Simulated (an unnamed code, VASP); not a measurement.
## Fe2Ge: VASP beside the unnamed code

Contents of POSCAR:

```
Fe2Ge
1.0
    4.1636340796      0.0000000000      0.0000000000
   -2.0818170398      3.6058128850      0.0000000000
    0.0000000000      0.0000000000      2.6264660000
Fe Ge
2 1
Direct
    0.6666666667      0.3333333333      0.5000000000
    0.3333333333      0.6666666667      0.5000000000
    0.0000000000      0.0000000000      0.0000000000
```

INCAR.step1

```
  ALGO = Normal
  EDIFF = 1E-4
  ENCUT = 520
  GGA = PE
  ISMEAR = 0
  LASPH = True
  LCHARG = False
  LREAL = False
  LWAVE = True
  NBANDS = 22
  NELM = 60
  PREC = Accurate
  SIGMA = 0.1
```

Contents of INCAR.step2:

```
  ALGO = Normal
  EDIFF = 1E-6
  ENCUT = 520
  ISIF = 2
  ISMEAR = 0
  ISTART = 1
  LASPH = True
  LCHARG = False
  LMIXTAU = True
  LREAL = False
  LWAVE = False
  METAGGA = R2SCAN
  NBANDS = 22
  NELM = 60
  PREC = Accurate
  SIGMA = 0.1
```

Contents of KPOINTS:

```
k-points
0
Gamma
  12 12 16
```

Input for the unnamed code:

```yaml
crystal:
  lattice:
    - [4.1636340796, 0.0, 0.0]
    - [-2.0818170398, 3.605812885, 0.0]
    - [0.0, 0.0, 2.626466]
  atoms:
    - { symbol: Fe, position: [0.6666666667, 0.3333333333, 0.5] }
    - { symbol: Fe, position: [0.3333333333, 0.6666666667, 0.5] }
    - { symbol: Ge, position: [0.0, 0.0, 0.0] }
basis:
  ecutwfc: 500
kpoints:
  mp_grid: { grid: [12, 12, 16] }
hamiltonian:
  xc: r2scan
scf:
  occupations: { method: gaussian, width: 0.1 }
  lower_state_search: "off"
output:
  forces: true
  stress: true
  eigenvalues: true
```

Alike in both runs: task single point; functional r2SCAN; k mesh 12 × 12 × 16; occupations gaussian, width 0.1 eV; no spin polarisation.

```csv
,VASP,unnamed code
version,VASP 6.6.1,unnamed code
potentials or method,"VASP PAW PBE potentials, release 64 (Fe, Ge_d), cutoff 520 eV","scalar-relativistic, plane waves, PAW"
valence electrons in the cell,30,46
```

|  | VASP | unnamed code | unnamed code less VASP |
| --- | --- | --- | --- |
| gap on the k mesh at the Fermi level (eV) | none | none | - |
| pressure (GPa) | -23.1 | -23.2 | -0.19 |
| traceless stress, the component that is largest in VASP (GPa) | 11.73 | 11.82 | +0.090 |

VASP's potentials were made for PBE, not for r2SCAN. A gap of «none» marks a metal or a gap that the smearing closes. With one functional, cell and mesh, what is left measures potentials, basis and numerics. VASP's potentials hold 30 valence electrons a cell and the unnamed code's 46, so a difference there can come from the potentials and not from the codes.

Run times:

- unnamed code: 23 s of wall time on 1 thread of an Arm Neoverse V2, started by `dft run input.yaml --threads 1 --pin off --max-ram 2560MiB --backend cpu --events-out ev --progress --plain --runs-dir out`.

Each run was timed once on a host shared with other jobs, which can slow it. A time includes anything else that the run computed. The unnamed code was a development build.
